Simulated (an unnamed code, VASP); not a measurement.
# CaTa2 in VASP and in the unnamed code

```
Ca Ta
1.0
     0.00000    4.10064    4.10064
     4.10064    0.00000    4.10064
     4.10064    4.10064    0.00000
Ca Ta
2 4
Direct
  0.50000 0.50000 0.50000
  0.75000 0.75000 0.75000
  0.12500 0.12500 0.12500
  0.62500 0.12500 0.12500
  0.12500 0.12500 0.62500
  0.12500 0.62500 0.12500
```

Alike in both runs: functional PBE; k mesh 8 × 8 × 8; occupations gaussian, width 0.1 eV; no spin polarisation.

The unnamed code relaxed the structure, and its values are those at the end. VASP's run is a single point on that final structure, the one shown.

|  | VASP | unnamed code |
| --- | --- | --- |
| version | VASP 6.6.1 | unnamed code |
| potentials or method | VASP PAW PBE potentials, release 64 (Ca_sv, Ta_pv) | scalar-relativistic, plane waves, PAW |
| plane-wave cutoff (eV) | 520 | 420 |
| valence electrons in the cell | 64 | 72 |

```tsv
	VASP	unnamed code	unnamed code less VASP
gap on the k mesh at the Fermi level (eV)	none	none	-
pressure (GPa)	0.1	0.0	-0.05
```

A gap of «none» marks a metal or a gap that the smearing closes. VASP's potentials hold 64 valence electrons a cell and the unnamed code's 72, so a difference there can come from the potentials and not from the codes.

Neither program's run includes spin-orbit coupling.

Cost of the runs:

- unnamed code: 19 s of wall time on 1 thread of an Intel Xeon 6975P-C (Granite Rapids), started by `dft run input.yaml --threads 1 --pin off --max-ram 2560MiB --backend cpu --events-out ev --progress --plain --runs-dir out`.

Each time is that of a single run on a shared host, so it is rough. The unnamed code's time covers its whole relaxation, of 4 steps. The unnamed code was a development build. These times show the scale of the cost.
